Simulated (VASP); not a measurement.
# C in VASP: further runs

Runs on C. Level: LDA. Tasks: single point.

Everything below comes from runs of VASP 6.6.1. Logs are shortened: lines on timing, memory, paths and dates and some standing lists are left out, and cuts for length are marked.

### 1 The cell of the first run

The cell holds a slab with vacuum, 4 atoms: a = 2.456 Å, b = 2.456 Å, c = 24.134 Å, α = 90.00°, β = 90.00°, γ = 120.00°.

### 2 Single point, LDA

Contents of INCAR:

```
SYSTEM = C
  ALGO = Normal
  EDIFF = 1E-6
  ENCUT = 600
  GGA_COMPAT = .FALSE.
  ISIF = 2
  ISMEAR = 1
  LASPH = .TRUE.
  LCHARG = .FALSE.
  LREAL = .FALSE.
  LWAVE = .FALSE.
  NBANDS = 16
  NELM = 120
  PREC = Accurate
  SIGMA = 0.5
```

Contents of KPOINTS:

```
k-points
0
G
  12 12 1
  0 0 0
```

Contents of POSCAR:

```
C
1.0
    2.4562280000      0.0000000000      0.0000000000
   -1.2281140000      2.1271550000      0.0000000000
    0.0000000000      0.0000000000     24.1339600000
C
4
Direct
    0.0000000000      0.0000000000      0.5704690000
    0.0000000000      0.0000000000      0.4295310000
    0.3333333333      0.6666666667      0.4295250000
    0.6666666667      0.3333333333      0.5704750000
```

Potentials or basis: VASP PAW LDA potentials, release 64 (C).

Run with:

```bash
$ cat potpaw_LDA.64/C/POTCAR > POTCAR
$ mpirun -np 1 vasp_std > vasp.out
```

OUTCAR:

```text
SYSTEM = C
   EDIFF = 1E-6
   ENCUT = 600
   ISIF = 2
   ISMEAR = 1
   LASPH = .TRUE.
   LREAL = .FALSE.
   NELM = 120
   PREC = Accurate

 ion  position               nearest neighbor table
   1  0.000  0.000  0.570-   4 1.42   4 1.42   4 1.42
   2  0.000  0.000  0.430-   3 1.42   3 1.42   3 1.42
   3  0.333  0.667  0.430-   2 1.42   2 1.42   2 1.42
   4  0.667  0.333  0.570-   1 1.42   1 1.42   1 1.42

  LATTYP: Found a hexagonal cell.
 ALAT       =     2.4562280000
 C/A-ratio  =     9.8256187943

  Lattice vectors:

 A1 = (   2.4562280000,   0.0000000000,   0.0000000000)
 A2 = (  -1.2281140000,   2.1271550000,   0.0000000000)
 A3 = (   0.0000000000,   0.0000000000,  24.1339600000)

Analysis of symmetry for initial positions (statically):
=====================================================================
 Subroutine PRICEL returns:
 Original cell was already a primitive cell.

 Routine SETGRP: Setting up the symmetry group for a
 hexagonal supercell.

 Subroutine GETGRP returns: Found 12 space group operations
 (whereof 12 operations were pure point group operations)
 out of a pool of 24 trial point group operations.

The static configuration has the point symmetry D_3d.

Analysis of symmetry for dynamics (positions and initial velocities):
=====================================================================
 Subroutine PRICEL returns:
 Original cell was already a primitive cell.

 Routine SETGRP: Setting up the symmetry group for a
 hexagonal supercell.

 Subroutine GETGRP returns: Found 12 space group operations
 (whereof 12 operations were pure point group operations)
 out of a pool of 24 trial point group operations.

The dynamic configuration has the point symmetry D_3d.

 Subroutine INISYM returns: Found 12 space group operations
 (whereof 12 operations are pure point group operations),
 and found     1 'primitive' translations

----------------------------------------------------------------------------------------

                                     Primitive cell

  volume of cell :     126.0946

  direct lattice vectors                    reciprocal lattice vectors
     2.456228000  0.000000000  0.000000000     0.407128328  0.235055743  0.000000000
    -1.228114000  2.127155000  0.000000000     0.000000000  0.470111487  0.000000000
     0.000000000  0.000000000 24.133960000     0.000000000  0.000000000  0.041435388

  length of vectors
     2.456228000  2.456227268 24.133960000     0.470111347  0.470111487  0.041435388

  position of ions in fractional coordinates (direct lattice)
     0.000000000  0.000000000  0.570469000
     0.000000000  0.000000000  0.429531000
     0.333333333  0.666666667  0.429525000
     0.666666667  0.333333333  0.570475000

  ion indices of the primitive-cell ions
   primitive index   ion index
                 1           1
                 2           2
                 3           3
                 4           4

----------------------------------------------------------------------------------------

 KPOINTS: k-points

Automatic generation of k-mesh.
 Grid dimensions read from file:
 generate k-points for:   12   12    1

 Generating k-lattice:

  Cartesian coordinates                     Fractional coordinates (reciprocal lattice)
     0.033927361  0.019587979  0.000000000     0.083333333  0.000000000  0.000000000
     0.000000000  0.039175957  0.000000000     0.000000000  0.083333333  0.000000000
     0.000000000  0.000000000  0.041435388     0.000000000  0.000000000  1.000000000

  Length of vectors
     0.039175946  0.039175957  0.041435388

  Shift w.r.t. Gamma in fractional coordinates (k-lattice)
     0.000000000  0.000000000  0.000000000

 Subroutine IBZKPT returns following result:
 ===========================================

 Found     19 irreducible k-points:

 Following reciprocal coordinates:
            Coordinates               Weight
  0.000000  0.000000  0.000000      1.000000
  0.083333  0.000000  0.000000      6.000000
  0.166667  0.000000  0.000000      6.000000
  0.250000  0.000000  0.000000      6.000000
  0.333333  0.000000  0.000000      6.000000
  0.416667  0.000000  0.000000      6.000000
[... 11 lines left out ...]
  0.333333  0.250000  0.000000     12.000000
  0.333333  0.333333  0.000000      2.000000
   k-points           NKPTS =     19   k-points in BZ     NKDIM =     19   number of bands    NBANDS=     16
   number of dos      NEDOS =    301   number of ions     NIONS =      4
   total plane-waves  NPLWV =  78400
   dimension x,y,z NGX =    20 NGY =   20 NGZ =  196
   dimension x,y,z NGXF=    40 NGYF=   40 NGZF=  392
   ions per type =               4
   NGX,Y,Z   is equivalent  to a cutoff of  13.54, 13.54, 13.50 a.u.
   NGXF,Y,Z  is equivalent  to a cutoff of  27.07, 27.07, 27.00 a.u.
 SYSTEM =  C
   PREC   = accura    normal or accurate (medium, high low for compatibility)
   ISTART =      0    job   : 0-new  1-cont  2-samecut
   ICHARG =      2    charge: 1-file 2-atom 10-const
   ISPIN  =      1    spin polarized calculation?
   LNONCOLLINEAR =      F non collinear calculations
   LSORBIT =      F    spin-orbit coupling
   LASPH  =      T    aspherical Exc in radial PAW
   ENCUT  =  600.0 eV  44.10 Ry    6.64 a.u.   4.91  4.91 48.20*2*pi/ulx,y,z
   NELM   =    120;   NELMIN=  2; NELMDL= -5     # of ELM steps
   EDIFF  = 0.1E-05   stopping-criterion for ELM
   LREAL  =      F    real-space projection
   EDIFFG = 0.1E-04   stopping-criterion for IOM
   NSW    =      0    number of steps for IOM
   IBRION =     -1    ionic relax: 0-MD 1-quasi-New 2-CG
   NFREE  =      0    steps in history (QN), initial steepest desc. (CG)
   ISIF   =      2    stress and relaxation
   ISYM   =      2    0-nonsym 1-usesym 2-fastsym
   POTIM  = 0.5000    time-step for ionic-motion
   TEBEG  =    0.0;   TEEND  =   0.0 temperature during run
   PSTRESS=    0.0 pullay stress
   NELECT =      16.0000    total number of electrons
   NUPDOWN=      -1.0000    fix difference up-down
   EMIN   =  10.00;   EMAX   =-10.00  energy-range for DOS
   EFERMI =   0.00;   METHOD = LEGACY
   ISMEAR =     1;   SIGMA  =   0.50  broadening in eV -4-tet -1-fermi 0-gaus
   EFERMI_NEDOS =   21; number of points for ismear=-14 and -15
   IALGO  =     38    algorithm
   IMIX   =      4    mixing-type and parameters
     AMIX     =   0.40;   BMIX     =  1.00
     AMIX_MAG =   1.60;   BMIX_MAG =  1.00
  volume/ion in A,a.u.               =      31.52       212.73
  Fermi-wavevector in a.u.,A,eV,Ry     =   0.822652  1.554586  9.207823  0.676756
  Thomas-Fermi vector in A             =   1.934024
   LORBIT       =      0    0 simple, 1 ext, 2 COOP (PROOUT), +10 PAW based schemes
   GGA     = CA    functional components
   LHFCALC =     F    Hartree Fock is set to
   AEXX    =    0.0000 exact exchange contribution
   IVDW    =     0    specifies the selected vdW correction
   LEPSILON=     F    determine dielectric tensor
   LRPA    =     F    only Hartree local field effects (RPA)
 non-spin polarized calculation
 Methfessel and Paxton  Order N= 1 SIGMA  =   0.50
  energy-cutoff  :      600.00
  volume of cell :      126.09
 maximum number of plane-waves:      4269
 NGX is ok and might be reduce to    20

 number of electron      16.0000000 magnetization

 Free energy of the ion-electron system (eV)
  ---------------------------------------------------
  ext. energy  EPLUGINS =         0.00000000
  ---------------------------------------------------
  free energy    TOTEN  =       -40.40500684 eV

  energy without entropy =      -40.40190175  energy(sigma->0) =      -40.40397181

 E-fermi :  -1.9882     XC(G=0):  -3.3646

 val. band max:       -1.9900438534   @ k =   0.3333   0.3333   0.0000
 cond. band min:      -1.6603617394   @ k =   0.3333   0.3333   0.0000
 fundamental gap:      0.3296821140
 Fermi energy:        -1.9882249068

 k-point     1 :       0.0000    0.0000    0.0000
  band No.  band energies     occupation
      1     -21.4362      2.00000
      2     -21.2924      2.00000
      3     -10.1663      2.00000
      4      -9.2154      2.00000
      5      -5.0064      2.00000
      6      -5.0064      2.00000
[... 8 lines left out ...]
     15       5.0969     -0.00000
     16       6.3540     -0.00000

 k-point     2 :       0.0833    0.0000    0.0000
  band No.  band energies     occupation
      1     -21.2713      2.00000
      2     -21.1290      2.00000
      3      -9.9652      2.00000
      4      -9.0206      2.00000
      5      -5.6470      2.00000
      6      -5.6322      2.00000
[... 8 lines left out ...]
     15       5.3208     -0.00000
     16       6.4179     -0.00000

 k-point     3 :       0.1667    0.0000    0.0000
  band No.  band energies     occupation
      1     -20.7782      2.00000
      2     -20.6404      2.00000
      3      -9.3669      2.00000
      4      -8.4419      2.00000
      5      -7.2669      2.00000
      6      -7.2382      2.00000
[... 8 lines left out ...]
     15       5.9815     -0.00000
     16       6.3956     -0.00000

 k-point     4 :       0.2500    0.0000    0.0000
  band No.  band energies     occupation
      1     -19.9627      2.00000
      2     -19.8322      2.00000
      3      -9.3534      2.00000
      4      -9.3084      2.00000
      5      -8.3881      2.00000
      6      -7.5004      2.00000
[... 8 lines left out ...]
     15       5.6432     -0.00000
     16       6.1342     -0.00000

 k-point     5 :       0.3333    0.0000    0.0000
  band No.  band energies     occupation
      1     -18.8361      2.00000
      2     -18.7157      2.00000
      3     -11.5537      2.00000
      4     -11.4920      2.00000
      5      -7.7811      2.00000
      6      -7.7581      2.00000
[... 8 lines left out ...]
     15       6.2767     -0.00000
     16       6.9646     -0.00000

 k-point     6 :       0.4167    0.0000    0.0000
  band No.  band energies     occupation
      1     -17.4250      2.00000
      2     -17.3178      2.00000
      3     -13.6625      2.00000
      4     -13.5860      2.00000
      5      -8.2578      2.00000
      6      -8.2336      2.00000
[... 8 lines left out ...]
     15       8.3304      0.00000
     16       9.0064      0.00000
[... 172 lines left out ...]
 k-point    16 :       0.4167    0.1667    0.0000
  band No.  band energies     occupation
      1     -15.6543      2.00000
      2     -15.6037      2.00000
      3     -14.7922      2.00000
      4     -14.7561      2.00000
      5     -10.2354      2.00000
      6     -10.1916      2.00000
[... 8 lines left out ...]
     15       9.7141      0.00000
     16       9.8766      0.00000

 k-point    17 :       0.2500    0.2500    0.0000
  band No.  band energies     occupation
      1     -17.1233      2.00000
      2     -17.0186      2.00000
      3     -12.3764      2.00000
      4     -12.3416      2.00000
      5     -10.9911      2.00000
      6     -10.9648      2.00000
[... 8 lines left out ...]
     15       9.3416      0.00000
     16       9.9984      0.00000

 k-point    18 :       0.3333    0.2500    0.0000
  band No.  band energies     occupation
      1     -15.6721      2.00000
      2     -15.5858      2.00000
      3     -13.8325      2.00000
      4     -13.7723      2.00000
      5     -11.7008      2.00000
      6     -11.6538      2.00000
[... 8 lines left out ...]
     15      10.5722      0.00000
     16      10.7731      0.00000

 k-point    19 :       0.3333    0.3333    0.0000
  band No.  band energies     occupation
      1     -14.4355      2.00000
      2     -14.3892      2.00000
      3     -14.3892      2.00000
      4     -14.3474      2.00000
      5     -12.6458      2.00000
      6     -12.6458      2.00000
[... 8 lines left out ...]
     15      10.8601      0.00000
     16      11.8186      0.00000

------------------------ aborting loop because EDIFF is reached ----------------------------------------

  FORCE on cell =-STRESS in cart. coord.  units (eV):
  Direction    XX          YY          ZZ          XY          YZ          ZX
  --------------------------------------------------------------------------------------
  -------------------------------------------------------------------------------------
  Total       -1.1303588     -1.1303579     -0.1674634      0.0000000      0.0000000     -0.0000000
  in kB      -14.3625149    -14.3625035     -2.1278162      0.0000000      0.0000000     -0.0000000
  external PRESSURE =     -10.2842782 kB  Pullay stress =       0.0000000 kB

 VOLUME and BASIS-vectors are now :
 -----------------------------------------------------------------------------
  energy-cutoff  :      600.00
  volume of cell :      126.09
      direct lattice vectors                 reciprocal lattice vectors
     2.456228000  0.000000000  0.000000000     0.407128328  0.235055743  0.000000000
    -1.228114000  2.127155000  0.000000000     0.000000000  0.470111487  0.000000000
     0.000000000  0.000000000 24.133960000     0.000000000  0.000000000  0.041435388

 POSITION                                       TOTAL-FORCE (eV/Angst)
 -----------------------------------------------------------------------------------
      0.00000      0.00000     13.76768         0.000000      0.000000     -0.020987
      0.00000      0.00000     10.36628         0.000000      0.000000      0.020987
     -0.00000      1.41810     10.36614        -0.000000     -0.000000      0.002907
      1.22811      0.70905     13.76782         0.000000      0.000000     -0.002907
 -----------------------------------------------------------------------------------
    total drift:                                0.000000     -0.000000     -0.000000

  FREE ENERGIE OF THE ION-ELECTRON SYSTEM (eV)
  ---------------------------------------------------
  free  energy   TOTEN  =       -40.4050068440 eV

  energy  without entropy=      -40.4019017463  energy(sigma->0) =      -40.40397181
```

It took 64 s on 1 thread of Intel Xeon (Emerald Rapids), shared host; peak memory 0.21 GiB.

What came out:

| Quantity | Value |
| --- | --- |
| Free energy | -40.4050 eV |
| Largest force | 0.021 eV/Å |
| Band gap on the k mesh | zero (filled and empty bands touch) |

Forces in eV/Å, atoms in the order of the input:
```
C    0.000  0.000 -0.021
C    0.000  0.000  0.021
C    0.000  0.000  0.003
C    0.000  0.000 -0.003
```

Caveat: there is no dipole correction, which matters where the two faces differ.

### 3 Single point, LDA

Contents of INCAR:

```
SYSTEM = C
PREC = Accurate
ENCUT = 600
EDIFF = 1E-6
ISMEAR = 1
SIGMA = 0.2
LREAL = .FALSE.
LASPH = .TRUE.
NELM = 120
ALGO = Normal
ISIF = 2
LWAVE = .FALSE.
LCHARG = .TRUE.
GGA = CA
LELF = .TRUE.
LVHAR = .TRUE.
NBANDS = 16
GGA_COMPAT = .FALSE.
```

Contents of KPOINTS:

```
regular mesh
0
G
  12 12 1
  0 0 0
```

POSCAR is that of step 2.

Potentials or basis: VASP PAW LDA potentials, release 64 (C).

Run with:

```bash
$ cat potpaw_LDA.64/C/POTCAR > POTCAR
$ mpirun -np 1 vasp_std > vasp.out
```

Run time: 68 s. Hardware: 1 thread of Intel Xeon 8481C, shared host; peak memory 0.21 GiB.

Results (log left out):

```yaml
Free_energy: -40.4033 eV
Largest_force: 0.024 eV/Å
Band_gap_on_the_k_mesh: zero (filled and empty bands touch)
```

Forces in eV/Å, atoms in the order of the input:
```
C    0.000  0.000 -0.024
C    0.000  0.000  0.024
C    0.000  0.000  0.003
C    0.000  0.000 -0.003
```

Levels at points of the mesh, in eV from the Fermi level:
| k point | band 4 | band 5 | band 6 | band 7 | band 8 | band 9 | band 10 | band 11 | band 12 | band 13 |
| --- | --- | --- | --- | --- | --- | --- | --- | --- | --- | --- |
| (0.00, 0.00, 0.00) | -7.22 | -3.02 | -3.02 | -3.01 | -3.01 | 3.47 | 4.01 | 4.58 | 5.30 | 5.61 |
| (0.50, 0.00, 0.00) | -13.18 | -6.43 | -6.41 | -2.56 | -2.22 | 1.49 | 1.84 | 7.49 | 7.68 | 11.14 |

Caveat: there is no dipole correction, which matters where the two faces differ.

The gap in the log of VASP goes by the Fermi energy; the results here count the filled bands.